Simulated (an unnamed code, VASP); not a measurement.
## One calculation of TiSi2, two programs

```xyz
3
Lattice="3.3898 0.0000 0.0000 0.0000 3.3898 0.0000 0.0000 0.0000 4.8683" Properties=species:S:1:pos:R:3 pbc="T T T"
Ti    0.0000    0.0000    2.4341
Si    1.6949    1.6949    0.0000
Si    0.0000    0.0000    0.0000
```

Alike in both runs: task relaxation of cell and atoms; functional PBE; k mesh 14 × 14 × 10; occupations gaussian, width 0.1 eV; no spin polarisation.

```csv
,VASP,unnamed code
version,VASP 6.6.1,unnamed code
potentials or method,"VASP PAW PBE potentials, release 64 (Ti_sv, Si)","scalar-relativistic, plane waves, PAW"
plane-wave cutoff (eV),600,420
valence electrons in the cell,20,20
```

```csv
,VASP,unnamed code,unnamed code less VASP
"gap on the k mesh at the Fermi level, each at its own relaxed structure (eV)",none,none,-
relaxed volume (Å³/atom),18.64,18.64,+0.003
relaxed length of the cell vector where the two differ most in proportion (Å),4.850,4.849,-0.0014
```

A gap of «none» marks a metal or a gap that the smearing closes.

Time and hardware:

- unnamed code: 35 s of wall time on 1 thread of an Arm Neoverse V2, started by `dft run input.yaml --threads 1 --pin off --max-ram 2560MiB --backend cpu --events-out ev --progress --plain --runs-dir out`.

Each run was timed once on a host shared with other jobs, which can slow it. The unnamed code's time covers its whole relaxation, of 4 steps. The unnamed code was a development build. These times show the scale of the cost.
